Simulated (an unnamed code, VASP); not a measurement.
## Two plane-wave programs on GaP

```xyz
2
Lattice="0.0000 2.7254 2.7254 2.7254 0.0000 2.7254 2.7254 2.7254 0.0000" Properties=species:S:1:pos:R:3 pbc="T T T"
Ga    0.0000    0.0000    0.0000
P     1.3627    1.3627    1.3627
```

Alike in both runs: task single point; functional PBE; k mesh 8 × 8 × 8; occupations fermi-dirac, width 0.02 eV; no spin polarisation.

|  | VASP | unnamed code |
| --- | --- | --- |
| version | VASP 6.6.1 | unnamed code |
| potentials or method | VASP PAW PBE potentials, release 64 (Ga_d, P) | plane waves, PAW |
| plane-wave cutoff (eV) | 520 | 420 |
| valence electrons in the cell | 18 | 18 |

|  | VASP | unnamed code | unnamed code less VASP |
| --- | --- | --- | --- |
| gap on the k mesh at the Fermi level (eV) | 1.64 | 1.64 | +0.001 |
| pressure (GPa) | 2.5 | 2.5 | +0.02 |

With one functional, cell and mesh, what is left measures potentials, basis and numerics.
